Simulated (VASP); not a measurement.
Input of a VASP 6.6.1 run:

The input INCAR:

```
SYSTEM = SbC30
PREC = Accurate ; ENCUT = 520
EDIFF = 1E-6 ; ISMEAR = -1
SIGMA = 0.01 ; LREAL = Auto
LASPH = .True. ; NELM = 200
ALGO = Normal ; ISIF = 2
LWAVE = .False. ; LCHARG = .False.
ISPIN = 2 ; MAGMOM = 0.02 0.02 0.02 0.02 0.03 0.02 0.02 0.12 0.02 0.02 0.12 0.03 0.02 0.03 0.12 0.02 0.03 0.12 0.03 0.02 0.12 0.12 0.02 0.02 0.03 0.02 0.02 0.02 0.02 0.02 0.22
LORBIT = 11 ; NUPDOWN = 3.0
GGA = PE ; NBANDS = 88
NELECT = 127.0 ; GGA_COMPAT = .False.
```

The input KPOINTS:

```
Automatic mesh
0
Gamma
  1 1 1
  0.25 0.25 0.25
```

The input POSCAR:

```
SbC30
1.0
   -3.5716218700      3.5716218700      3.5716218700
    3.5716218700     -3.5716218700      3.5716218700
    3.5716218700      3.5716218700     -3.5716218700
C Sb
30 1
Direct
    0.0045644488      0.0001328475      0.0045644488
    0.0045644488      0.2545644488      0.7501328475
   -0.0012925644      0.5002771133      0.5025375317
   -0.0012925644      0.7525375317      0.2502771133
    0.2576490352      0.0057455180      0.7557455180
    0.2502771133      0.2487074356      0.5025375317
    0.2502771133      0.7525375317     -0.0012925644
    0.5066602568      0.0374679965      0.5066602568
    0.5025375317      0.2487074356      0.2502771133
    0.5025375317      0.5002771133     -0.0012925644
    0.5066602568      0.7566602568      0.7874679965
    0.7557455180      0.0057455180      0.2576490352
    0.7501328475      0.2545644488      0.0045644488
    0.7557455180      0.5076490352      0.7557455180
    0.7874679965      0.7566602568      0.5066602568
    0.0079466223      0.0035088165      0.7535088165
    0.0023101632      0.2523101632      0.5003907656
   -0.0293849621      0.5013943557      0.2513943557
    0.0023101632      0.7503907656      0.0023101632
    0.2555071883      0.0093595487      0.5077661837
    0.2513943557      0.2206150379      0.2513943557
    0.2513943557      0.5013943557     -0.0293849621
    0.2555071883      0.7577661837      0.7593595487
    0.5077661837      0.0093595487      0.2555071883
    0.5003907656      0.2523101632      0.0023101632
    0.5077661837      0.5055071883      0.7593595487
    0.7535088165      0.0035088165      0.0079466223
    0.7535088165      0.2579466223      0.7535088165
    0.7593595487      0.5055071883      0.5077661837
    0.7593595487      0.7577661837      0.2555071883
    0.3791205744      0.6291205744      0.3791205744
```

Potentials or basis: VASP PAW PBE potentials, release 64 (C, Sb).

The run is started by

```console
$ cat potpaw_PBE.64/C/POTCAR potpaw_PBE.64/Sb/POTCAR > POTCAR
$ mpirun -np 1 vasp_std > vasp.out
```

**Question.** Estimate the largest force.

**Answer.** 0.084 eV/Å.

Forces on the atoms (eV/Å):
```
C    0.001 -0.019  0.001
C    0.001  0.001 -0.019
C   -0.006  0.017  0.019
C   -0.006  0.019  0.017
C   -0.009  0.007  0.007
C    0.017 -0.006  0.019
C    0.017  0.019 -0.006
C    0.056 -0.015  0.056
C    0.019 -0.006  0.017
C    0.019  0.017 -0.006
C    0.056  0.056 -0.015
C    0.007  0.007 -0.009
C   -0.019  0.001  0.001
C    0.007 -0.009  0.007
C   -0.015  0.056  0.056
C    0.018  0.000  0.000
C   -0.002 -0.002  0.012
C    0.019 -0.058 -0.058
C   -0.002  0.012 -0.002
C   -0.026  0.009 -0.018
C   -0.058  0.019 -0.058
C   -0.058 -0.058  0.019
C   -0.026 -0.018  0.009
C   -0.018  0.009 -0.026
C    0.012 -0.002 -0.002
C   -0.018 -0.026  0.009
C    0.000  0.000  0.018
C    0.000  0.018  0.000
C    0.009 -0.026 -0.018
C    0.009 -0.018 -0.026
Sb  -0.007 -0.007 -0.007
```

Caveat: the k points lie up to 1.24 Å⁻¹ apart, too coarse for converged energies, forces and pressures; the cell carries a net charge on a neutralising background, which shifts energy and pressure; the moment is held away from its start; the total moment is fixed, so each spin has its own Fermi level and the state may be an excited one.

Cost: the PBE single point behind this (31 atoms in its input) took 3.6 min of wall time on one MPI rank of Intel Xeon 8259CL. The host was shared, so the time is rough.
